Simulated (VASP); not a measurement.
# GeCN2 in VASP: further runs

The runs below take GeCN2 through single point, with PBE.

Program: VASP 6.6.1. These are calculated values, not measurements. Logs are shortened: lines on timing, memory, paths and dates and some standing lists are left out, and cuts for length are marked.

## Step 1: The cell of the first run

Symmetry: R-3m, No. 166, trigonal system. Conventional cell: a = 3.551 Å, b = 3.551 Å, c = 14.617 Å, α = 90.00°, β = 90.00°, γ = 120.00°. Within 3.1 Å of Ge (site symmetry -3m) lie 6 N at 2.38 Å. N (site symmetry 3m) has 1 C at 1.23 Å within 1.6 Å. C (site symmetry -3m) has 2 N at 1.23 Å within 1.6 Å.

## Step 2: Single point, PBE

The input, INCAR:

```
  PREC = Accurate
  ENCUT = 520
  EDIFF = 1E-6
  ISMEAR = 0
  SIGMA = 0.02
  LREAL = F
  LASPH = T
  NELM = 80
  ALGO = Normal
  ISIF = 2
  LWAVE = F
  LCHARG = F
  GGA = PE
  NBANDS = 22
```

The input, KPOINTS:

```
Automatic mesh
0
Gamma
  10 10 10
```

The input, POSCAR:

```
GeCN2
1.0
    1.7756700362      1.0251835734      4.8722370735
   -1.7756700362      1.0251835734      4.8722370735
    0.0000000000     -2.0503671467      4.8722370735
Ge N C
1 2 1
Direct
    0.0000000000      0.0000000000      0.0000000000
    0.5839044000      0.5839044000      0.5839044000
    0.4160956000      0.4160956000      0.4160956000
    0.5000000000      0.5000000000      0.5000000000
```

Potentials or basis: VASP PAW PBE potentials, release 64 (Ge_d, N, C).

Run with:

```
$ cat potpaw_PBE.64/Ge_d/POTCAR potpaw_PBE.64/N/POTCAR potpaw_PBE.64/C/POTCAR > POTCAR
$ mpirun -np 1 vasp_std > vasp.out
```

OUTCAR:

```text
PREC = Accurate
   ENCUT = 520
   EDIFF = 1E-6
   ISMEAR = 0
   LREAL = F
   LASPH = T
   NELM = 80
   ISIF = 2
   GGA = PE

 ion  position               nearest neighbor table
   1  0.000  0.000  0.000-
   2  0.584  0.584  0.584-   4 1.23
   3  0.416  0.416  0.416-   4 1.23
   4  0.500  0.500  0.500-   2 1.23   3 1.23

  LATTYP: Found a trigonal (rhomboedric) cell.
 ALAT       =     5.2860854644
 COS(alpha) =     0.7743235887

  Lattice vectors:

 A1 = (   1.7756700362,   1.0251835734,   4.8722370735)
 A2 = (  -1.7756700362,   1.0251835734,   4.8722370735)
 A3 = (   0.0000000000,  -2.0503671467,   4.8722370735)

Analysis of symmetry for initial positions (statically):
=====================================================================
 Subroutine PRICEL returns:
 Original cell was already a primitive cell.

 Routine SETGRP: Setting up the symmetry group for a
 trigonal (rhombohedral) supercell.

 Subroutine GETGRP returns: Found 12 space group operations
 (whereof 12 operations were pure point group operations)
 out of a pool of 12 trial point group operations.

The static configuration has the point symmetry D_3d.

Analysis of symmetry for dynamics (positions and initial velocities):
=====================================================================
 Subroutine PRICEL returns:
 Original cell was already a primitive cell.

 Routine SETGRP: Setting up the symmetry group for a
 trigonal (rhombohedral) supercell.

 Subroutine GETGRP returns: Found 12 space group operations
 (whereof 12 operations were pure point group operations)
 out of a pool of 12 trial point group operations.

The dynamic configuration has the point symmetry D_3d.

 Subroutine INISYM returns: Found 12 space group operations
 (whereof 12 operations are pure point group operations),
 and found     1 'primitive' translations

----------------------------------------------------------------------------------------

                                     Primitive cell

  volume of cell :      53.2162

  direct lattice vectors                    reciprocal lattice vectors
     1.775670036  1.025183573  4.872237074     0.281583847  0.162572510  0.068414843
    -1.775670036  1.025183573  4.872237074    -0.281583847  0.162572510  0.068414843
     0.000000000 -2.050367147  4.872237074     0.000000000 -0.325145020  0.068414843

  length of vectors
     5.286085464  5.286085464  5.286085464     0.332264766  0.332264766  0.332264766

  position of ions in fractional coordinates (direct lattice)
     0.000000000  0.000000000  0.000000000
     0.583904400  0.583904400  0.583904400
     0.416095600  0.416095600  0.416095600
     0.500000000  0.500000000  0.500000000

  ion indices of the primitive-cell ions
   primitive index   ion index
                 1           1
                 2           2
                 3           3
                 4           4

----------------------------------------------------------------------------------------

 KPOINTS: Automatic mesh

Automatic generation of k-mesh.
 Grid dimensions read from file:
 generate k-points for:   10   10   10

 Generating k-lattice:

  Cartesian coordinates                     Fractional coordinates (reciprocal lattice)
     0.028158385  0.016257251  0.006841484     0.100000000 -0.000000000  0.000000000
    -0.028158385  0.016257251  0.006841484    -0.000000000  0.100000000  0.000000000
     0.000000000 -0.032514502  0.006841484    -0.000000000 -0.000000000  0.100000000

  Length of vectors
     0.033226477  0.033226477  0.033226477

  Shift w.r.t. Gamma in fractional coordinates (k-lattice)
     0.000000000  0.000000000  0.000000000

 Subroutine IBZKPT returns following result:
 ===========================================

 Found    116 irreducible k-points:

 Following reciprocal coordinates:
            Coordinates               Weight
  0.000000  0.000000  0.000000      1.000000
  0.100000 -0.000000  0.000000      6.000000
  0.200000 -0.000000  0.000000      6.000000
  0.300000 -0.000000 -0.000000      6.000000
  0.400000 -0.000000  0.000000      6.000000
  0.500000  0.000000 -0.000000      3.000000
[... 16 lines left out ...]
  0.300000  0.300000  0.000000      6.000000
  0.400000  0.300000  0.000000     12.000000
 [... further k-points ...]
   k-points           NKPTS =    116   k-points in BZ     NKDIM =    116   number of bands    NBANDS=     22
   number of dos      NEDOS =    301   number of ions     NIONS =      4
   total plane-waves  NPLWV =  64000
   dimension x,y,z NGX =    40 NGY =   40 NGZ =   40
   dimension x,y,z NGXF=    80 NGYF=   80 NGZF=   80
   ions per type =               1   2   1
   NGX,Y,Z   is equivalent  to a cutoff of  12.58, 12.58, 12.58 a.u.
   NGXF,Y,Z  is equivalent  to a cutoff of  25.16, 25.16, 25.16 a.u.
 SYSTEM =  unknown system
   PREC   = accura    normal or accurate (medium, high low for compatibility)
   ISTART =      0    job   : 0-new  1-cont  2-samecut
   ICHARG =      2    charge: 1-file 2-atom 10-const
   ISPIN  =      1    spin polarized calculation?
   LNONCOLLINEAR =      F non collinear calculations
   LSORBIT =      F    spin-orbit coupling
   LASPH  =      T    aspherical Exc in radial PAW
   ENCUT  =  520.0 eV  38.22 Ry    6.18 a.u.   9.83  9.83  9.83*2*pi/ulx,y,z
   NELM   =     80;   NELMIN=  2; NELMDL= -5     # of ELM steps
   EDIFF  = 0.1E-05   stopping-criterion for ELM
   LREAL  =      F    real-space projection
   EDIFFG = 0.1E-04   stopping-criterion for IOM
   NSW    =      0    number of steps for IOM
   IBRION =     -1    ionic relax: 0-MD 1-quasi-New 2-CG
   NFREE  =      0    steps in history (QN), initial steepest desc. (CG)
   ISIF   =      2    stress and relaxation
   ISYM   =      2    0-nonsym 1-usesym 2-fastsym
   POTIM  = 0.5000    time-step for ionic-motion
   TEBEG  =    0.0;   TEEND  =   0.0 temperature during run
   PSTRESS=    0.0 pullay stress
   NELECT =      28.0000    total number of electrons
   NUPDOWN=      -1.0000    fix difference up-down
   EMIN   =  10.00;   EMAX   =-10.00  energy-range for DOS
   EFERMI =   0.00;   METHOD = LEGACY
   ISMEAR =     0;   SIGMA  =   0.02  broadening in eV -4-tet -1-fermi 0-gaus
   EFERMI_NEDOS =   21; number of points for ismear=-14 and -15
   IALGO  =     38    algorithm
   IMIX   =      4    mixing-type and parameters
     AMIX     =   0.40;   BMIX     =  1.00
     AMIX_MAG =   1.60;   BMIX_MAG =  1.00
  volume/ion in A,a.u.               =      13.30        89.78
  Fermi-wavevector in a.u.,A,eV,Ry     =   1.321639  2.497536 23.765715  1.746731
  Thomas-Fermi vector in A             =   2.451379
   LORBIT       =      0    0 simple, 1 ext, 2 COOP (PROOUT), +10 PAW based schemes
   GGA     = PE    functional components
   LHFCALC =     F    Hartree Fock is set to
   AEXX    =    0.0000 exact exchange contribution
   IVDW    =     0    specifies the selected vdW correction
   LEPSILON=     F    determine dielectric tensor
   LRPA    =     F    only Hartree local field effects (RPA)
 non-spin polarized calculation
 Gauss-broadening in eV      SIGMA  =   0.02
  energy-cutoff  :      520.00
  volume of cell :       53.22
 maximum number of plane-waves:      1457
   NGX = 19   NGY = 19   NGZ = 19

 number of electron      28.0000006 magnetization

 Free energy of the ion-electron system (eV)
  ---------------------------------------------------
  ext. energy  EPLUGINS =         0.00000000
  ---------------------------------------------------
  free energy    TOTEN  =       -29.14161233 eV

  energy without entropy =      -29.14161233  energy(sigma->0) =      -29.14161233

 E-fermi :   4.0956     XC(G=0):  -9.8132

 val. band max:        3.9080338133   @ k =   0.5000   0.5000   0.2000
 cond. band min:       4.8780192483   @ k =   0.5000   0.5000   0.5000
 fundamental gap:      0.9699854350
 Fermi energy:         4.0956354910

 k-point     1 :       0.0000    0.0000    0.0000
  band No.  band energies     occupation
      1     -20.8707      2.00000
      2     -20.8666      2.00000
      3     -20.8666      2.00000
      4     -20.8560      2.00000
      5     -20.8560      2.00000
      6     -15.6697      2.00000
[... 14 lines left out ...]
     21      14.0311      0.00000
     22      14.6590      0.00000

 k-point     2 :       0.1000   -0.0000    0.0000
  band No.  band energies     occupation
      1     -20.8699      2.00000
      2     -20.8671      2.00000
      3     -20.8648      2.00000
      4     -20.8575      2.00000
      5     -20.8563      2.00000
      6     -15.6360      2.00000
[... 14 lines left out ...]
     21      13.5008      0.00000
     22      14.3928      0.00000

 k-point     3 :       0.2000   -0.0000    0.0000
  band No.  band energies     occupation
      1     -20.8716      2.00000
      2     -20.8653      2.00000
      3     -20.8606      2.00000
      4     -20.8601      2.00000
      5     -20.8570      2.00000
      6     -15.5459      2.00000
[... 14 lines left out ...]
     21      12.3591      0.00000
     22      15.0735      0.00000

 k-point     4 :       0.3000   -0.0000   -0.0000
  band No.  band energies     occupation
      1     -20.8762      2.00000
      2     -20.8651      2.00000
      3     -20.8600      2.00000
      4     -20.8581      2.00000
      5     -20.8542      2.00000
      6     -15.4306      2.00000
[... 14 lines left out ...]
     21      12.1084      0.00000
     22      15.6090      0.00000

 k-point     5 :       0.4000   -0.0000    0.0000
  band No.  band energies     occupation
      1     -20.8805      2.00000
      2     -20.8669      2.00000
      3     -20.8588      2.00000
      4     -20.8568      2.00000
      5     -20.8494      2.00000
      6     -15.3338      2.00000
[... 417 lines left out ...]
 k-point    22 :      -0.2000    0.2000    0.0000
  band No.  band energies     occupation
      1     -20.8734      2.00000
      2     -20.8644      2.00000
      3     -20.8629      2.00000
      4     -20.8601      2.00000
      5     -20.8524      2.00000
      6     -15.3832      2.00000
[... 14 lines left out ...]
     21      12.5220      0.00000
     22      15.3872      0.00000

 k-point    23 :       0.3000    0.3000    0.0000
  band No.  band energies     occupation
      1     -20.8766      2.00000
      2     -20.8656      2.00000
      3     -20.8599      2.00000
      4     -20.8579      2.00000
      5     -20.8542      2.00000
      6     -15.3892      2.00000
[... 14 lines left out ...]
     21      12.7668      0.00000
     22      15.2911      0.00000

 k-point    24 :       0.4000    0.3000    0.0000
  band No.  band energies     occupation
      1     -20.8778      2.00000
      2     -20.8660      2.00000
      3     -20.8596      2.00000
      4     -20.8589      2.00000
      5     -20.8515      2.00000
      6     -15.3170      2.00000
[... 14 lines left out ...]
     21      13.2876      0.00000
     22      15.6332      0.00000

 [... further k-points ...]
[... 5 lines left out ...]
  --------------------------------------------------------------------------------------
  -------------------------------------------------------------------------------------
  Total        0.5518030      0.5518030      3.2709371      0.0000000      0.0000000      0.0000000
  in kB       16.6131143     16.6131143     98.4779981      0.0000000      0.0000000      0.0000000
  external PRESSURE =      43.9014089 kB  Pullay stress =       0.0000000 kB

 VOLUME and BASIS-vectors are now :
 -----------------------------------------------------------------------------
  energy-cutoff  :      520.00
  volume of cell :       53.22
      direct lattice vectors                 reciprocal lattice vectors
     1.775670036  1.025183573  4.872237074     0.281583847  0.162572510  0.068414843
    -1.775670036  1.025183573  4.872237074    -0.281583847  0.162572510  0.068414843
     0.000000000 -2.050367147  4.872237074     0.000000000 -0.325145020  0.068414843

 POSITION                                       TOTAL-FORCE (eV/Angst)
 -----------------------------------------------------------------------------------
      0.00000      0.00000      0.00000         0.000000     -0.000000     -0.000000
      0.00000      0.00000      8.53476         0.000000      0.000000      0.979035
      0.00000      0.00000      6.08195         0.000000     -0.000000     -0.979035
      0.00000      0.00000      7.30836        -0.000000     -0.000000     -0.000000
 -----------------------------------------------------------------------------------
    total drift:                               -0.000000      0.000000     -0.000000

  FREE ENERGIE OF THE ION-ELECTRON SYSTEM (eV)
  ---------------------------------------------------
  free  energy   TOTEN  =       -29.1416123279 eV

  energy  without entropy=      -29.1416123279  energy(sigma->0) =      -29.14161233
```

Run time: 82 s. Hardware: 1 thread of Intel Xeon 6975P-C (Granite Rapids), shared host; peak memory 0.33 GiB.

Results:

```yaml
Free_energy: -29.1416 eV
Pressure: 4.4 GPa
Largest_force: 0.979 eV/Å
Band_gap_on_the_k_mesh: 0.97 eV, indirect (least direct gap 1.86 eV)
```

Forces on the atoms (eV/Å):
```
Ge   0.000  0.000  0.000
N    0.000  0.000  0.979
N    0.000  0.000 -0.979
C    0.000  0.000  0.000
```

(Part 1 of 2 ends here.)
